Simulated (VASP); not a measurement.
Si7Ge, 8 atoms in the cell. The structure is tetragonal, space group P-42m (No. 111). Conventional cell: a = 5.568 Å, b = 5.568 Å, c = 5.394 Å, α = 90.00°, β = 90.00°, γ = 90.00°. Within 3.1 Å of Si (site symmetry m) lie 3 Si at 2.38 Å and 1 Ge at 2.41 Å. Within 3.1 Å of Si (site symmetry 222) lie 4 Si at 2.38 Å. Within 3.1 Å of Si (site symmetry -42m) lie 4 Si at 2.38 Å. Within 3.2 Å of Ge (site symmetry -42m) lie 4 Si at 2.41 Å.  This cell differs from its parent crystal: biaxial strain in the a-b plane: +2.0 %.

| Property | Result |
| --- | --- |
| Program | VASP 6.6.1 |
| Task | single point |
| Functional | PBEsol |
| Potentials or basis | VASP PAW PBE potentials, release 64 (Si, Ge_d) |
| Cutoff | 520 eV |
| k mesh | 8 × 8 × 8 |
| Occupations | gaussian, width 0.01 eV |
| Spin | no spin polarisation |
| Dipole correction | no |
| Further INCAR settings | ALGO = Normal; EDIFF = 1e-06; NBANDS = 31 |

Potentials or basis: VASP PAW PBE potentials, release 64 (Si, Ge_d).

Command:

```console
$ cat potpaw_PBE.64/Si/POTCAR potpaw_PBE.64/Ge_d/POTCAR > POTCAR
$ mpirun -np 1 vasp_std > vasp.out
```

Hardware: 1 thread of AMD EPYC 9R45 96-Core Processor (Zen 5), with other jobs on the host.

Estimate the wall time of this run.

Wall time 2.4 min on 1 thread of AMD EPYC 9R45 96-Core Processor (Zen 5) (shared host), peak memory 0.43 GiB. Counts: scf iterations 12, k points 75.
